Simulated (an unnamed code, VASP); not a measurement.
**SnGeTe2 in VASP and in the unnamed code**

INCAR

```
  ALGO = Normal
  EDIFF = 1E-6
  ENCUT = 520
  GGA = PE
  ISIF = 2
  ISMEAR = 0
  LASPH = T
  LCHARG = F
  LREAL = F
  LWAVE = F
  NBANDS = 28
  NELM = 80
  PREC = Accurate
  SIGMA = 0.01
```

File KPOINTS:

```
k-points
0
Gamma
  6 6 6
```

POSCAR

```
SnGeTe2
1.0
    2.2365590606      1.2912779757      7.3337789070
   -2.2365590606      1.2912779757      7.3337789070
    0.0000000000     -2.5825559514      7.3337789070
Ge Sn Te
1 1 2
Direct
    1.0000000000      0.0000000000      0.0000000000
    0.5000000000      0.5000000000      0.5000000000
    0.2561335881      0.2561335881      0.2561335881
    0.7438664119      0.7438664119      0.7438664119
```

Input for the unnamed code:

```yaml
crystal:
  lattice:
    - [2.2365590606, 1.2912779757, 7.333778907]
    - [-2.2365590606, 1.2912779757, 7.333778907]
    - [0.0, -2.5825559514, 7.333778907]
  atoms:
    - { symbol: Ge, position: [1.0, 0.0, 0.0] }
    - { symbol: Sn, position: [0.5, 0.5, 0.5] }
    - { symbol: Te, position: [0.2561335881, 0.2561335881, 0.2561335881] }
    - { symbol: Te, position: [0.7438664119, 0.7438664119, 0.7438664119] }
kpoints:
  mp_grid: { grid: [6, 6, 6] }
hamiltonian:
  xc: pbe
scf:
  occupations: { method: fixed }
  n_extra_bands: 5
output:
  forces: true
  stress: true
  eigenvalues: true
```

Alike in both runs: task single point; functional PBE; k mesh 6 × 6 × 6; no spin polarisation.

```csv
,VASP,unnamed code
version,VASP 6.6.1,unnamed code
potentials or method,"VASP PAW PBE potentials, release 64 (Ge_d, Sn_d, Te)","plane waves, PAW"
plane-wave cutoff (eV),520,420
occupations,"gaussian, width 0.01 eV",fixed
valence electrons in the cell,40,60
```

|  | VASP | unnamed code | unnamed code less VASP |
| --- | --- | --- | --- |
| gap on the k mesh at the Fermi level (eV) | 0.39 | 0.39 | +0.001 |
| pressure (GPa) | -2.3 | -2.3 | +0.03 |
| rms of the force components (eV/Å) | 0.004 | 0.004 | 0.0000 |

Atom by atom the forces differ by 0.000 eV/Å (rms over components). VASP's potentials hold 40 valence electrons a cell and the unnamed code's 60, so a difference there can come from the potentials and not from the codes.

Neither program's run includes spin-orbit coupling.

How long it took:

|  | VASP | unnamed code |
| --- | --- | --- |
| wall time | not given | 4.8 s |
| run on | 1 core | 2 threads |
| processor | Intel Xeon Platinum 8559C (Emerald Rapids) | Arm Neoverse V1 |
| launch command | `mpirun -np 1 vasp_std > vasp.out` | `dft run input.yaml --threads 2 --pin off --max-ram 2764MiB --backend cpu --events-out ev --progress --plain --runs-dir out` |

Each run was timed once on a host shared with other jobs, which can slow it. A run may also have computed things that aren't shown. The unnamed code was a development build.
